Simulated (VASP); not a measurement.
# CdS (P6_3mc) in VASP: further runs

CdS is run at these levels: LDA; tasks: relaxation of cell and atoms.

Everything below comes from runs of VASP 6.6.1. Logs are shortened: lines on timing, memory, paths and dates and some standing lists are left out, and cuts for length are marked.

### Step 1. The cell of the first run

It takes space group P6_3mc (No. 186, hexagonal). The conventional cell has a = 4.073 Å, b = 4.073 Å, c = 6.639 Å, α = 90.00°, β = 90.00°, γ = 120.00°. Within 3.3 Å of Cd (site symmetry 3m) lie 4 S at 2.49 to 2.50 Å. Within 3.3 Å of S (site symmetry 3m) lie 4 Cd at 2.49 to 2.50 Å.

### Step 2. Relaxation of cell and atoms, LDA, target pressure 15 GPa, at which the enthalpy is minimised

Input file INCAR:

```
ALGO     = Normal         # electronic algorithm
EDIFF    = 1E-7           # SCF threshold, eV
EDIFFG   = -0.002         # ionic threshold
ENCUT    = 500            # plane-wave cutoff, eV
GGA      = CA             # functional
GGA_COMPAT= F            
IBRION   = 2              # ionic algorithm
ISIF     = 3              # what is computed and relaxed
ISMEAR   = 0              # smearing method
LASPH    = T              # aspherical terms in the spheres
LCHARG   = F              # write CHGCAR
LREAL    = F              # projectors in reciprocal space
LWAVE    = F              # write WAVECAR
NELM     = 120            # most SCF steps
NELMIN   = 4            
NSW      = 100            # ionic steps
PREC     = Accurate       # precision mode
PSTRESS  = 150.0        
SIGMA    = 0.01           # smearing width, eV
```

Input file KPOINTS:

```
k-points
0
Gamma
  6 6 4
```

Input file POSCAR:

```
CdS
1.0
    4.0734310710      0.0000000000      0.0000000000
   -2.0367155355      3.5276947880      0.0000000000
    0.0000000000      0.0000000000      6.6387229114
Cd S
2 2
Direct
    0.3333333333      0.6666666667     -0.0005218333
    0.6666666667      0.3333333333      0.4994781667
    0.3333333333      0.6666666667      0.3755218333
    0.6666666667      0.3333333333      0.8755218333
```

Potentials or basis: VASP PAW LDA potentials, release 64 (Cd, S).

Command:

```bash
$ cat potpaw_LDA.64/Cd/POTCAR potpaw_LDA.64/S/POTCAR > POTCAR
$ mpirun -np 1 vasp_std > vasp.out
```

OUTCAR:

```text
EDIFF = 1E-7
   EDIFFG = -0.002
   ENCUT = 500
   GGA = CA
   IBRION = 2
   ISIF = 3
   ISMEAR = 0
   LASPH = T
   LREAL = F
   NELM = 120
   NELMIN = 4
   NSW = 100
   PREC = Accurate
   PSTRESS = 150.0

 ion  position               nearest neighbor table
   1  0.333  0.667  0.999-   4 2.49   4 2.49   4 2.49   3 2.50
   2  0.667  0.333  0.499-   3 2.49   3 2.49   3 2.49   4 2.50
   3  0.333  0.667  0.376-   2 2.49   2 2.49   2 2.49   1 2.50
   4  0.667  0.333  0.876-   1 2.49   1 2.49   1 2.49   2 2.50

  LATTYP: Found a hexagonal cell.
 ALAT       =     4.0734310710
 C/A-ratio  =     1.6297619367

  Lattice vectors:

 A1 = (   4.0734310710,   0.0000000000,   0.0000000000)
 A2 = (  -2.0367155355,   3.5276947880,   0.0000000000)
 A3 = (   0.0000000000,   0.0000000000,   6.6387229114)

Analysis of symmetry for initial positions (statically):
=====================================================================
 Subroutine PRICEL returns:
 Original cell was already a primitive cell.

 Routine SETGRP: Setting up the symmetry group for a
 hexagonal supercell.

 Subroutine GETGRP returns: Found 12 space group operations
 (whereof  6 operations were pure point group operations)
 out of a pool of 24 trial point group operations.

The static configuration has the point symmetry C_3v.
 The point group associated with its full space group is C_6v.

Analysis of symmetry for dynamics (positions and initial velocities):
=====================================================================
 Subroutine PRICEL returns:
 Original cell was already a primitive cell.

 Routine SETGRP: Setting up the symmetry group for a
 hexagonal supercell.

 Subroutine GETGRP returns: Found 12 space group operations
 (whereof  6 operations were pure point group operations)
 out of a pool of 24 trial point group operations.

The dynamic configuration has the point symmetry C_3v.
 The point group associated with its full space group is C_6v.

 Subroutine INISYM returns: Found 12 space group operations
 (whereof  6 operations are pure point group operations),
 and found     1 'primitive' translations

----------------------------------------------------------------------------------------

                                     Primitive cell

  volume of cell :      95.3973

  direct lattice vectors                    reciprocal lattice vectors
     4.073431071  0.000000000  0.000000000     0.245493291  0.141735618  0.000000000
    -2.036715535  3.527694788  0.000000000     0.000000000  0.283471235  0.000000000
     0.000000000  0.000000000  6.638722911     0.000000000  0.000000000  0.150631381

  length of vectors
     4.073431071  4.073431071  6.638722911     0.283471235  0.283471235  0.150631381

  position of ions in fractional coordinates (direct lattice)
     0.333333333  0.666666667  0.999478167
     0.666666667  0.333333333  0.499478167
     0.333333333  0.666666667  0.375521833
     0.666666667  0.333333333  0.875521833

  ion indices of the primitive-cell ions
   primitive index   ion index
                 1           1
                 2           2
                 3           3
                 4           4

----------------------------------------------------------------------------------------

 KPOINTS: k-points

Automatic generation of k-mesh.
 Grid dimensions read from file:
 generate k-points for:    6    6    4

 Generating k-lattice:

  Cartesian coordinates                     Fractional coordinates (reciprocal lattice)
     0.040915549  0.023622603  0.000000000     0.166666667  0.000000000  0.000000000
     0.000000000  0.047245206  0.000000000     0.000000000  0.166666667  0.000000000
     0.000000000  0.000000000  0.037657845     0.000000000  0.000000000  0.250000000

  Length of vectors
     0.047245206  0.047245206  0.037657845

  Shift w.r.t. Gamma in fractional coordinates (k-lattice)
     0.000000000  0.000000000  0.000000000

 Subroutine IBZKPT returns following result:
 ===========================================

 Found     21 irreducible k-points:

 Following reciprocal coordinates:
            Coordinates               Weight
  0.000000  0.000000  0.000000      1.000000
  0.166667  0.000000  0.000000      6.000000
  0.333333  0.000000  0.000000      6.000000
  0.500000  0.000000  0.000000      3.000000
  0.166667  0.166667  0.000000      6.000000
  0.333333  0.166667  0.000000     12.000000
[... 13 lines left out ...]
  0.333333  0.166667  0.500000     12.000000
  0.333333  0.333333  0.500000      2.000000
   k-points           NKPTS =     21   k-points in BZ     NKDIM =     21   number of bands    NBANDS=     22
   number of dos      NEDOS =    301   number of ions     NIONS =      4
   total plane-waves  NPLWV =  43200
   dimension x,y,z NGX =    30 NGY =   30 NGZ =   48
   dimension x,y,z NGXF=    60 NGYF=   60 NGZF=   96
   ions per type =               2   2
   NGX,Y,Z   is equivalent  to a cutoff of  12.24, 12.24, 12.02 a.u.
   NGXF,Y,Z  is equivalent  to a cutoff of  24.49, 24.49, 24.04 a.u.
 SYSTEM =  unknown system
   PREC   = accura    normal or accurate (medium, high low for compatibility)
   ISTART =      0    job   : 0-new  1-cont  2-samecut
   ICHARG =      2    charge: 1-file 2-atom 10-const
   ISPIN  =      1    spin polarized calculation?
   LNONCOLLINEAR =      F non collinear calculations
   LSORBIT =      F    spin-orbit coupling
   LASPH  =      T    aspherical Exc in radial PAW
   ENCUT  =  500.0 eV  36.75 Ry    6.06 a.u.   7.43  7.43 12.10*2*pi/ulx,y,z
   NELM   =    120;   NELMIN=  4; NELMDL= -5     # of ELM steps
   EDIFF  = 0.1E-06   stopping-criterion for ELM
   LREAL  =      F    real-space projection
   EDIFFG = -.2E-02   stopping-criterion for IOM
   NSW    =    100    number of steps for IOM
   IBRION =      2    ionic relax: 0-MD 1-quasi-New 2-CG
   NFREE  =      1    steps in history (QN), initial steepest desc. (CG)
   ISIF   =      3    stress and relaxation
   ISYM   =      2    0-nonsym 1-usesym 2-fastsym
   POTIM  = 0.5000    time-step for ionic-motion
   TEBEG  =    0.0;   TEEND  =   0.0 temperature during run
   PSTRESS=  150.0 pullay stress
   NELECT =      36.0000    total number of electrons
   NUPDOWN=      -1.0000    fix difference up-down
   EMIN   =  10.00;   EMAX   =-10.00  energy-range for DOS
   EFERMI =   0.00;   METHOD = LEGACY
   ISMEAR =     0;   SIGMA  =   0.01  broadening in eV -4-tet -1-fermi 0-gaus
   EFERMI_NEDOS =   21; number of points for ismear=-14 and -15
   IALGO  =     38    algorithm
   IMIX   =      4    mixing-type and parameters
     AMIX     =   0.40;   BMIX     =  1.00
     AMIX_MAG =   1.60;   BMIX_MAG =  1.00
  volume/ion in A,a.u.               =      23.85       160.94
  Fermi-wavevector in a.u.,A,eV,Ry     =   1.183033  2.235609 19.042281  1.399568
  Thomas-Fermi vector in A             =   2.319276
   LORBIT       =      0    0 simple, 1 ext, 2 COOP (PROOUT), +10 PAW based schemes
   GGA     = CA    functional components
   LHFCALC =     F    Hartree Fock is set to
   AEXX    =    0.0000 exact exchange contribution
   IVDW    =     0    specifies the selected vdW correction
   LEPSILON=     F    determine dielectric tensor
   LRPA    =     F    only Hartree local field effects (RPA)
 conjugate gradient relaxation of ions
 non-spin polarized calculation
 Gauss-broadening in eV      SIGMA  =   0.01
  energy-cutoff  :      500.00
  volume of cell :       95.40
 maximum number of plane-waves:      2442
 NGX is ok and might be reduce to    30

--------------------------------------- Ionic step        1  -------------------------------------------

 number of electron      36.0000012 magnetization

 Free energy of the ion-electron system (eV)
  ---------------------------------------------------
  ext. energy  EPLUGINS =         0.00000000
  ---------------------------------------------------
  free energy    TOTEN  =       -14.81446383 eV

  energy without entropy =      -14.81446383  energy(sigma->0) =      -14.81446383

 E-fermi :   1.5673     XC(G=0):  -9.7601

 val. band max:        1.4828084492   @ k =   0.0000   0.0000   0.0000
 cond. band min:       2.5377324951   @ k =   0.0000   0.0000   0.0000
 fundamental gap:      1.0549240459
 Fermi energy:         1.5673353974

 k-point     1 :       0.0000    0.0000    0.0000
  band No.  band energies     occupation
      1     -11.1326      2.00000
      2     -10.6443      2.00000
      3      -6.4380      2.00000
      4      -6.4270      2.00000
      5      -6.4270      2.00000
      6      -6.3332      2.00000
[... 551 lines left out ...]
  enthalpy is  TOTEN    =        -5.8831244140 eV   P V=        8.9313394179

--------------------------------------- Ionic step        2  -------------------------------------------

 number of electron      36.0000011 magnetization

 E-fermi :   5.3762     XC(G=0): -11.3622

 val. band max:        5.2736563583   @ k =   0.0000   0.0000   0.0000
 cond. band min:       6.9636269846   @ k =   0.0000   0.0000   0.0000
 fundamental gap:      1.6899706263
 Fermi energy:         5.3762164906

 k-point     1 :       0.0000    0.0000    0.0000
  band No.  band energies     occupation
      1     -10.2054      2.00000
      2      -9.3173      2.00000
      3      -4.8374      2.00000
      4      -4.8128      2.00000
      5      -4.8128      2.00000
      6      -4.6281      2.00000
[... 585 lines left out ...]
  FREE ENERGIE OF THE ION-ELECTRON SYSTEM (eV)
  ---------------------------------------------------
  free  energy   TOTEN  =       -14.3018139717 eV

  energy  without entropy=      -14.3018139717  energy(sigma->0) =      -14.30181397

  enthalpy is  TOTEN    =        -6.5450213834 eV   P V=        7.7567925882

[... ionic steps 4 to 12 ...]

--------------------------------------- Ionic step       13  -------------------------------------------

 number of electron      36.0000015 magnetization

------------------------ aborting loop because EDIFF is reached ----------------------------------------

  FORCE on cell =-STRESS in cart. coord.  units (eV):
  Direction    XX          YY          ZZ          XY          YZ          ZX
  --------------------------------------------------------------------------------------
  -------------------------------------------------------------------------------------
  Total        7.6794802      7.6794802      7.7768408      0.0000000      0.0000000      0.0000000
  in kB      149.5024567    149.5024566    151.3978526      0.0000000      0.0000000      0.0000000
  external PRESSURE =       0.1342553 kB  Pullay stress =     150.0000000 kB
[... 65 lines left out ...]
  enthalpy is  TOTEN    =        -6.5471906105 eV   P V=        7.7053643402

--------------------------------------- Ionic step       15  -------------------------------------------

 number of electron      36.0000014 magnetization

 Free energy of the ion-electron system (eV)
  ---------------------------------------------------
  ext. energy  EPLUGINS =         0.00000000
  ---------------------------------------------------
  free energy    TOTEN  =       -14.25260941 eV

  energy without entropy =      -14.25260941  energy(sigma->0) =      -14.25260941

 E-fermi :   3.0665     XC(G=0): -10.4593

 val. band max:        3.0069808398   @ k =   0.0000   0.0000   0.0000
 cond. band min:       4.3481500547   @ k =   0.0000   0.0000   0.0000
 fundamental gap:      1.3411692149
 Fermi energy:         3.0664747178

 k-point     1 :       0.0000    0.0000    0.0000
  band No.  band energies     occupation
      1     -10.7394      2.00000
      2     -10.0928      2.00000
      3      -5.7384      2.00000
      4      -5.6860      2.00000
      5      -5.6860      2.00000
      6      -5.5494      2.00000
[... 545 lines left out ...]
  FREE ENERGIE OF THE ION-ELECTRON SYSTEM (eV)
  ---------------------------------------------------
  free  energy   TOTEN  =       -14.2526094100 eV

  energy  without entropy=      -14.2526094100  energy(sigma->0) =      -14.25260941

  enthalpy is  TOTEN    =        -6.5471913909 eV   P V=        7.7054180191

 reached required accuracy - stopping structural energy minimisation
```

Wall time 6.6 min (1 thread of Intel Xeon 8481C, shared host); peak memory 0.2 GiB.

Results:

* Free energy: -14.2526 eV
* Relaxed volume: 20.58 Å³/atom
* Relaxed cell: a = 3.860 Å, b = 3.860 Å, c = 6.378 Å, α = 90.00°, β = 90.00°, γ = 120.00°
* Space group after relaxing (to 0.1 Å): P6_3mc (No. 186)
* Energy change on relaxing (the run minimises the enthalpy): +140.5 meV/atom
* Ionic steps: 15
* Pressure after relaxing: 15.0 GPa
* Band gap on the k mesh: 1.34 eV

The path:
| step | energy change (eV) | largest force (eV/Å) | pressure (GPa) | volume (Å³) |
| --- | --- | --- | --- | --- |
| 1 | 0.0000 | 0.0022 | 0.55 | 95.40 |
| 2 | 3.0898 | 0.0752 | 49.26 | 68.68 |
| 3 | 0.5127 | 0.0231 | 14.19 | 82.85 |
| 4 | 0.5505 | 0.0241 | 14.85 | 82.43 |
| 5 | 0.5736 | 0.0247 | 15.24 | 82.19 |
| 6 | 0.5424 | 0.0095 | 14.69 | 82.52 |
| 7 | 0.5571 | 0.0167 | 14.96 | 82.36 |
| 8 | 0.5574 | 0.0143 | 14.96 | 82.36 |
| 9 | 0.5583 | 0.0070 | 14.98 | 82.35 |
| 10 | 0.5604 | 0.0087 | 15.00 | 82.32 |
| 11 | 0.5654 | 0.0437 | 15.04 | 82.27 |
| 12 | 0.5627 | 0.0250 | 15.02 | 82.30 |
| 13 | 0.5623 | 0.0142 | 15.01 | 82.30 |
| 14 | 0.5619 | 0.0022 | 15.00 | 82.30 |
| 15 | 0.5619 | 0.0002 | 15.00 | 82.30 |

Final structure:
```xyz
4
Lattice="3.8602 0.0000 0.0000 -1.9301 3.3430 0.0000 0.0000 0.0000 6.3778" Properties=species:S:1:pos:R:3 pbc="T T T"
Cd    0.0000    2.2287    0.0108
Cd    1.9301    1.1143    3.1997
S     0.0000    2.2287    2.3808
S     1.9301    1.1143    5.5697
```

Caveat: the cell is relaxed towards a set pressure, so the run minimises the enthalpy, not the energy. Zero-point motion and thermal expansion aren't in these numbers.

### Step 3. Relaxation of cell and atoms, LDA

This run uses another cell than the first one, of 25.12 Å³/atom.

Input file INCAR:

```
PREC = Accurate
ENCUT = 630
EDIFF = 1E-7
ISMEAR = -1
SIGMA = 0.1
LREAL = False
LASPH = True
NELM = 120
ALGO = Normal
ISIF = 3
LWAVE = False
LCHARG = False
GGA = CA
IBRION = 2
NSW = 100
EDIFFG = -0.002
GGA_COMPAT = False
NELMIN = 4
```

Input file KPOINTS:

```
Automatic mesh
0
Gamma
  12 12 6
```

Input file POSCAR:

```
CdS
1.0
    4.1500000000      0.0000000000      0.0000000000
   -2.0750000000      3.5940054257      0.0000000000
    0.0000000000      0.0000000000      6.7370000000
Cd S
2 2
Direct
    0.3333333333      0.6666666667      0.0000000000
    0.6666666667      0.3333333333      0.5000000000
    0.3333333333      0.6666666667      0.3750000000
    0.6666666667      0.3333333333      0.8750000000
```

Potentials or basis: VASP PAW LDA potentials, release 64 (Cd_sv_GW, S).

Command:

```bash
$ cat potpaw_LDA.64/Cd_sv_GW/POTCAR potpaw_LDA.64/S/POTCAR > POTCAR
$ mpirun -np 1 vasp_std > vasp.out
```

Run time: 36 min. Hardware: 1 thread of Intel Xeon Platinum 8259CL at 2.50GHz (Skylake/Cascade Lake), shared host; peak memory 0.45 GiB.

The run converged. Its results:

```yaml
Free_energy: -14.9053 eV
Relaxed_volume: 23.87 Å³/atom
Relaxed_cell: a = 4.075 Å, b = 4.075 Å, c = 6.640 Å, α = 90.00°, β = 90.00°, γ = 120.00°
Space_group_after_relaxing_to_0.1_Å: P6_3mc (No. 186)
Energy_gained_by_relaxing: 13.0 meV/atom
Ionic_steps: 13
Pressure_after_relaxing: 0.0 GPa
Band_gap_on_the_k_mesh: 1.05 eV
```

The path:
```
step  energy change (eV)  largest force (eV/Å)  pressure (GPa)  volume (Å³)
   1              0.0000                0.0622           -3.14       100.48
   2             -0.0422                0.0026            1.56        93.49
   3             -0.0518                0.0210            0.01        95.50
   4             -0.0519                0.0001            0.00        95.52
   5             -0.0519                0.0033            0.00        95.51
   6             -0.0519                0.0020            0.00        95.51
   7             -0.0518                0.0125            0.01        95.51
   8             -0.0519                0.0033            0.00        95.51
   9             -0.0519                0.0032            0.00        95.51
  10             -0.0519                0.0011            0.02        95.48
  11             -0.0519                0.0022            0.02        95.48
  12             -0.0519                0.0016            0.02        95.49
  13             -0.0519                0.0007            0.01        95.50
```

Final structure:
```xyz
4
Lattice="4.0751 0.0000 0.0000 -2.0376 3.5291 0.0000 0.0000 0.0000 6.6402" Properties=species:S:1:pos:R:3 pbc="T T T"
Cd    0.0000    2.3528    6.6366
Cd    2.0376    1.1764    3.3165
S     0.0000    2.3528    2.4936
S     2.0376    1.1764    5.8137
```

Levels at points of the mesh, in eV from the valence-band top:
| k point | band 22 | band 23 | band 24 | band 25 | band 26 | band 27 | band 28 | band 29 | band 30 | band 31 |
| --- | --- | --- | --- | --- | --- | --- | --- | --- | --- | --- |
| (0.00, 0.00, 0.00) | -0.83 | -0.83 | -0.06 | 0.00 | 0.00 | 1.05 | 2.63 | 6.30 | 6.30 | 6.58 |
| (0.50, 0.00, 0.00) | -3.79 | -2.91 | -2.06 | -1.45 | -0.83 | 3.60 | 3.68 | 4.87 | 6.33 | 6.87 |
| (0.00, 0.00, 0.50) | -2.65 | -0.43 | -0.43 | -0.43 | -0.43 | 2.72 | 2.72 | 6.00 | 6.00 | 6.67 |
| (0.50, 0.00, 0.50) | -4.46 | -1.48 | -1.48 | -1.47 | -1.47 | 3.27 | 3.27 | 5.22 | 5.22 | 7.76 |
